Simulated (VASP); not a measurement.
Here is a VASP 6.6.1 calculation.

The input INCAR:

```
SYSTEM = LiHS
ALGO     = Fast           ! electronic algorithm
EDIFF    = 1E-7           ! SCF threshold, eV
ENCUT    = 520            ! plane-wave cutoff, eV
GGA      = PS             ! functional
ISIF     = 2              ! what is computed and relaxed
ISMEAR   = 0              ! smearing method
LASPH    = .True.         ! aspherical terms in the spheres
LCHARG   = .True.         ! write CHGCAR
LELF     = .True.         ! ELF
LREAL    = .False.        ! projectors in reciprocal space
LVHAR    = .True.       
LWAVE    = .False.        ! write WAVECAR
NBANDS   = 12             ! bands
NELM     = 100            ! most SCF steps
PREC     = Accurate       ! precision mode
SIGMA    = 0.1            ! smearing width, eV
```

Contents of KPOINTS:

```
k-points
0
Gamma
  16 12 12
  0 0 0
```

POSCAR

```
LiHS
1.0
    2.8017689866      0.0000000000      0.0000000000
    0.0000000000      2.6046470968      2.6438582368
    0.0000000000     -2.6046470968      2.6438582368
Li H S
1 1 1
Direct
    0.0000000000      0.6285478800      0.6285478800
    0.0000000000      0.0979072900      0.0979072900
    0.5000000000      0.1415448300      0.1415448300
```

Potentials or basis: VASP PAW PBE potentials, release 64 (Li_sv, H, S).

Run with:

```sh
$ cat potpaw_PBE.64/Li_sv/POTCAR potpaw_PBE.64/H/POTCAR potpaw_PBE.64/S/POTCAR > POTCAR
$ mpirun -np 1 vasp_std > vasp.out
```

Estimate the band gap on the k mesh.

zero (bands 5 and 6 overlap by 0.30 eV).

Predict the largest force.

0.902 eV/Å.

Forces in eV/Å, atoms in the order of the input:
```
Li   0.000  0.000 -0.093
H    0.000  0.000 -0.809
S    0.000  0.000  0.902
```

Caveat: the cell differs from its parent crystal (Rb replaced by Li, lengths x 0.845, strained); the PAW data sets were made with another functional, which shifts forces and pressure a little.

The PBEsol single point behind this (3 atoms in its input) needed 78 s of wall time on one MPI rank of Intel Xeon 6975P-C (Granite Rapids). The host was shared, so the time is rough.
